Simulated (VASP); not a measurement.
# Pt12Cl in VASP: notebook

Runs on Pt12Cl. Level: PBE. Tasks: single point.

Everything below comes from runs of VASP 6.6.1. Logs are shortened: lines on timing, memory, paths and dates and some standing lists are left out, and cuts for length are marked.

**1. The cell of the first run**

The cell holds a slab with vacuum, 13 atoms: a = 5.614 Å, b = 5.614 Å, c = 19.351 Å, α = 90.00°, β = 90.00°, γ = 90.00°.

**2. Single point, PBE**

INCAR reads:

```
SYSTEM = Pt12Cl
PREC = Accurate ; ENCUT = 520
EDIFF = 1E-6 ; ISMEAR = 0
SIGMA = 0.1 ; LREAL = .False.
LASPH = .True. ; NELM = 60
ALGO = Normal ; ISIF = 2
LWAVE = .False. ; LCHARG = .False.
LDIPOL = .True. ; IDIPOL = 3
DIPOL = 0.5 0.5 0.322 ; GGA = PE
NBANDS = 76
```

KPOINTS reads:

```
regular mesh
0
Gamma
  5 5 1
  0 0 0
```

POSCAR reads:

```
Pt12Cl
1.0
    5.6143281324      0.0000000000      0.0000000000
    0.0000000000      5.6143281324      0.0000000000
    0.0000000000      0.0000000000     19.3513900830
Pt Cl
12 1
Direct
    0.2500000000      0.2500000000      0.2067034969
    0.2500000000      0.7500000000      0.2067034969
    0.7500000000      0.2500000000      0.2067034969
    0.7500000000      0.7500000000      0.2067034969
    0.0000000000      0.0000000000      0.3062505491
    0.0000000000      0.5000000000      0.3062505491
    0.5000000000      0.0000000000      0.3062505491
    0.5000000000      0.5000000000      0.3062505491
    0.2500000000      0.2500000000      0.4057274464
    0.2500000000      0.7500000000      0.4057274464
    0.7500000000      0.2500000000      0.4057274464
    0.7500000000      0.7500000000      0.4057274464
    0.2500000000      0.4166666667      0.5140413532
```

Potentials or basis: VASP PAW PBE potentials, release 64 (Pt, Cl).

Started as:

```console
> cat potpaw_PBE.64/Pt/POTCAR potpaw_PBE.64/Cl/POTCAR > POTCAR
> mpirun -np 1 vasp_std > vasp.out
```

OUTCAR:

```text
SYSTEM = Pt12Cl
   PREC = Accurate
   ENCUT = 520
   EDIFF = 1E-6
   ISMEAR = 0
   LREAL = .False.
   LASPH = .True.
   NELM = 60
   ISIF = 2
   GGA = PE

 ion  position               nearest neighbor table
   1  0.250  0.250  0.207-   5 2.77   6 2.77   7 2.77   8 2.77   2 2.81   3 2.81   2 2.81   3 2.81

   2  0.250  0.750  0.207-   5 2.77   6 2.77   7 2.77   8 2.77   1 2.81   4 2.81   1 2.81   4 2.81

   3  0.750  0.250  0.207-   5 2.77   6 2.77   7 2.77   8 2.77   1 2.81   4 2.81   4 2.81   1 2.81
[... 4 lines left out ...]
                             6 2.81   7 2.81   6 2.81   7 2.81
   6  0.000  0.500  0.306-   9 2.77  10 2.77  11 2.77  12 2.77   1 2.77   2 2.77   3 2.77   4 2.77
                             5 2.81   8 2.81   5 2.81   8 2.81
   7  0.500  0.000  0.306-   9 2.77  10 2.77  11 2.77  12 2.77   1 2.77   2 2.77   3 2.77   4 2.77
                             5 2.81   8 2.81   8 2.81   5 2.81
   8  0.500  0.500  0.306-   9 2.77  10 2.77  11 2.77  12 2.77   1 2.77   2 2.77   3 2.77   4 2.77
                             6 2.81   7 2.81   7 2.81   6 2.81
   9  0.250  0.250  0.406-  13 2.30   6 2.77   7 2.77   8 2.77   5 2.77  11 2.81  10 2.81  10 2.81
                            11 2.81
  10  0.250  0.750  0.406-   5 2.77   6 2.77   7 2.77   8 2.77   9 2.81  12 2.81   9 2.81  12 2.81
                            13 2.81
  11  0.750  0.250  0.406-   5 2.77   6 2.77   7 2.77   8 2.77   9 2.81  12 2.81  12 2.81   9 2.81

  12  0.750  0.750  0.406-   5 2.77   6 2.77   7 2.77   8 2.77  10 2.81  11 2.81  11 2.81  10 2.81

  13  0.250  0.417  0.514-   9 2.30  10 2.81

  LATTYP: Found a simple tetragonal cell.
 ALAT       =     5.6143281324
 C/A-ratio  =     3.4467864412

  Lattice vectors:

 A1 = (   5.6143281324,   0.0000000000,   0.0000000000)
 A2 = (   0.0000000000,   5.6143281324,   0.0000000000)
 A3 = (   0.0000000000,   0.0000000000,  19.3513900830)

Analysis of symmetry for initial positions (statically):
=====================================================================
 Subroutine PRICEL returns:
 Original cell was already a primitive cell.

 Routine SETGRP: Setting up the symmetry group for a
 simple tetragonal supercell.

 Subroutine GETGRP returns: Found  2 space group operations
 (whereof  1 operations were pure point group operations)
 out of a pool of 16 trial point group operations.

The static configuration has the point symmetry C_1 .
 The point group associated with its full space group is C_1h.

Analysis of symmetry for dynamics (positions and initial velocities):
=====================================================================
 Subroutine PRICEL returns:
 Original cell was already a primitive cell.

 Routine SETGRP: Setting up the symmetry group for a
[... 138 lines left out ...]
   GGA     = PE    functional components
   LHFCALC =     F    Hartree Fock is set to
   AEXX    =    0.0000 exact exchange contribution
   IVDW    =     0    specifies the selected vdW correction
   LEPSILON=     F    determine dielectric tensor
   LRPA    =     F    only Hartree local field effects (RPA)
 non-spin polarized calculation
 Gauss-broadening in eV      SIGMA  =   0.10
  energy-cutoff  :      520.00
  volume of cell :      609.97
 maximum number of plane-waves:     16469
 NGX is ok and might be reduce to    42

 dipolmoment           0.000000      0.000000     -0.209556 electrons x Angstroem

 number of electron     127.0000009 magnetization

 dipolmoment           0.000000      0.000000      0.043308 electrons x Angstroem

 Free energy of the ion-electron system (eV)
  ---------------------------------------------------
  ext. energy  EPLUGINS =         0.00000000
  ---------------------------------------------------
  free energy    TOTEN  =       -68.97609157 eV

  energy without entropy =      -68.83240830  energy(sigma->0) =      -68.90424993

 E-fermi :  -0.4316     XC(G=0):  -5.3487

 val. band max:       -0.4327678035   @ k =   0.2000   0.0000   0.0000
 cond. band min:      -0.4293113023   @ k =  -0.2000   0.4000   0.0000
 fundamental gap:      0.0034565011
 Fermi energy:        -0.4315562874

 k-point     1 :       0.0000    0.0000    0.0000
  band No.  band energies     occupation
      1     -15.5734      2.00000
      2      -9.3151      2.00000
      3      -6.9925      2.00000
      4      -6.9256      2.00000
      5      -6.8864      2.00000
      6      -6.7563      2.00000
[... 691 lines left out ...]
     74       3.1842      0.00000
     75       3.5144      0.00000
 [bands above 75 left out]

------------------------ aborting loop because EDIFF is reached ----------------------------------------

 vacuum level on the upper side and lower side of the slab       (xc-potential included)        -0.042        -0.284

  FORCE on cell =-STRESS in cart. coord.  units (eV):
  Direction    XX          YY          ZZ          XY          YZ          ZX
  --------------------------------------------------------------------------------------
  -------------------------------------------------------------------------------------
  Total      -11.0410095    -11.1386978      1.3661211      0.0000000      0.4843063      0.0000000
  in kB      -29.0009094    -29.2575026      3.5883273      0.0000000      1.2721049      0.0000000
  external PRESSURE =     -18.2233616 kB  Pullay stress =       0.0000000 kB

 VOLUME and BASIS-vectors are now :
 -----------------------------------------------------------------------------
  energy-cutoff  :      520.00
  volume of cell :      609.97
      direct lattice vectors                 reciprocal lattice vectors
     5.614328132  0.000000000  0.000000000     0.178115703  0.000000000  0.000000000
     0.000000000  5.614328132  0.000000000     0.000000000  0.178115703  0.000000000
     0.000000000  0.000000000 19.351390083     0.000000000  0.000000000  0.051675874

 POSITION                                       TOTAL-FORCE (eV/Angst)
 -----------------------------------------------------------------------------------
      1.40358      1.40358      4.00000         0.000000      0.018429      0.064901
      1.40358      4.21075      4.00000         0.000000      0.026980      0.069377
      4.21075      1.40358      4.00000         0.000000     -0.044299     -0.022657
      4.21075      4.21075      4.00000         0.000000      0.021807     -0.129403
      0.00000      0.00000      5.92637         0.144768      0.020466     -0.099437
      0.00000      2.80716      5.92637        -0.188019      0.042472     -0.307078
      2.80716      0.00000      5.92637        -0.144768      0.020466     -0.099437
      2.80716      2.80716      5.92637         0.188019      0.042472     -0.307078
      1.40358      1.40358      7.85139         0.000000     -0.853265      0.533470
      1.40358      4.21075      7.85139         0.000000      0.365589      0.459791
      4.21075      1.40358      7.85139         0.000000     -0.071023     -0.145001
      4.21075      4.21075      7.85139         0.000000      0.021405      0.025619
      1.40358      2.33930      9.94741         0.000000      0.388502     -0.043065
 -----------------------------------------------------------------------------------
    total drift:                                0.000000      0.000087      0.000090

  FREE ENERGIE OF THE ION-ELECTRON SYSTEM (eV)
  ---------------------------------------------------
  free  energy   TOTEN  =       -68.9760915651 eV

  energy  without entropy=      -68.8324083037  energy(sigma->0) =      -68.90424993

 vacuum level on the upper side and lower side of the slab         5.304         5.061
```

OSZICAR:

```text
N       E                     dE             d eps       ncg     rms          rms(c)
DAV:   1     0.887410609472E+03    0.88741E+03   -0.54035E+04  1368   0.140E+03
DAV:   2     0.435493575589E+01   -0.88306E+03   -0.81590E+03  1648   0.276E+02
DAV:   3    -0.705197137423E+02   -0.74875E+02   -0.68505E+02  1696   0.743E+01
[... 24 lines left out ...]
DAV:  28    -0.689760793387E+02   -0.10122E-04   -0.69543E-07  1004   0.264E-03    0.237E-03
DAV:  29    -0.689760871661E+02   -0.78274E-05   -0.60750E-07   924   0.224E-03    0.758E-04
DAV:  30    -0.689760892639E+02   -0.20978E-05   -0.14390E-07   892   0.106E-03    0.438E-04
DAV:  31    -0.689760906562E+02   -0.13922E-05   -0.81549E-08   824   0.616E-04    0.368E-04
DAV:  32    -0.689760915651E+02   -0.90894E-06   -0.52629E-08   824   0.589E-04
   1 F= -.68976092E+02 E0= -.68904250E+02  d E =-.143683E+00
```

It took 13 min on 1 thread of Intel Xeon 6975P-C (Granite Rapids), shared host; peak memory 0.7 GiB.

What came out:

| Item | Value |
| --- | --- |
| Free energy | -68.9761 eV |
| Largest force | 1.006 eV/Å |
| Band gap on the k mesh | zero (an odd number of electrons rules out a gap without spin polarisation) |

Forces on the atoms (eV/Å):
```
Pt   0.000  0.018  0.065
Pt   0.000  0.027  0.069
Pt   0.000 -0.044 -0.023
Pt   0.000  0.022 -0.129
Pt   0.145  0.020 -0.099
Pt  -0.188  0.042 -0.307
Pt  -0.145  0.020 -0.099
Pt   0.188  0.042 -0.307
Pt   0.000 -0.853  0.533
Pt   0.000  0.366  0.460
Pt   0.000 -0.071 -0.145
Pt   0.000  0.021  0.026
Cl   0.000  0.389 -0.043
```

Caveat: spin-orbit coupling is left out, which moves the levels of the heavy elements.

**3. Single point, PBE**

INCAR reads:

```
SYSTEM = Pt12Cl
PREC     = Accurate       ! precision mode
ENCUT    = 520            ! plane-wave cutoff, eV
EDIFF    = 1E-6           ! SCF threshold, eV
ISMEAR   = 0              ! smearing method
SIGMA    = 0.1            ! smearing width, eV
LREAL    = .False.        ! projectors in reciprocal space
LASPH    = .True.         ! aspherical terms in the spheres
NELM     = 80             ! most SCF steps
ALGO     = Normal         ! electronic algorithm
ISIF     = 2              ! what is computed and relaxed
LWAVE    = .False.        ! write WAVECAR
LCHARG   = .False.        ! write CHGCAR
LDIPOL   = .True.       
IDIPOL   = 3            
DIPOL    = 0.5 0.5 0.321
GGA      = PE             ! functional
NBANDS   = 76             ! bands
```

KPOINTS reads:

```
Automatic mesh
0
Gamma
  5 5 1
  0 0 0
```

POSCAR, as its differences from that of step 2:

```diff
@@ -20,2 +20,2 @@
     0.7500000000      0.7500000000      0.4057274464
-    0.2500000000      0.4166666667      0.5140413532
+    0.3333333333      0.5000000000      0.5038126364
```

Potentials or basis: VASP PAW PBE potentials, release 64 (Pt, Cl).

Started as:

```console
> cat potpaw_PBE.64/Pt/POTCAR potpaw_PBE.64/Cl/POTCAR > POTCAR
> mpirun -np 1 vasp_std > vasp.out
```

Run time: 17 min. Hardware: 1 thread of Intel Xeon Platinum 8259CL at 2.50GHz (Skylake/Cascade Lake), shared host; peak memory 0.71 GiB.

Results (log left out):

| Item | Value |
| --- | --- |
| Free energy | -69.0931 eV |
| Largest force | 1.093 eV/Å |
| Band gap on the k mesh | zero (an odd number of electrons rules out a gap without spin polarisation) |

Forces on the atoms (eV/Å):
```
Pt  -0.003  0.020  0.078
Pt  -0.003 -0.020  0.078
Pt   0.011 -0.041 -0.093
Pt   0.011  0.041 -0.093
Pt   0.333  0.000  0.221
Pt  -0.191  0.000 -0.391
Pt  -0.033  0.000 -0.320
Pt   0.217  0.000 -0.389
Pt  -0.233 -0.916  0.549
Pt  -0.233  0.916  0.549
Pt   0.200 -0.114 -0.084
Pt   0.200  0.114 -0.084
Cl  -0.276  0.000 -0.020
```

Levels at points of the mesh, in eV from the Fermi level:
| k point | band 59 | band 60 | band 61 | band 62 | band 63 | band 64 | band 65 | band 66 | band 67 | band 68 |
| --- | --- | --- | --- | --- | --- | --- | --- | --- | --- | --- |
| (0.00, 0.00, 0.00) | -0.03 | 0.03 | 0.06 | 0.08 | 0.14 | 0.22 | 0.35 | 0.70 | 0.85 | 0.85 |

Caveat: spin-orbit coupling is left out, which moves the levels of the heavy elements.
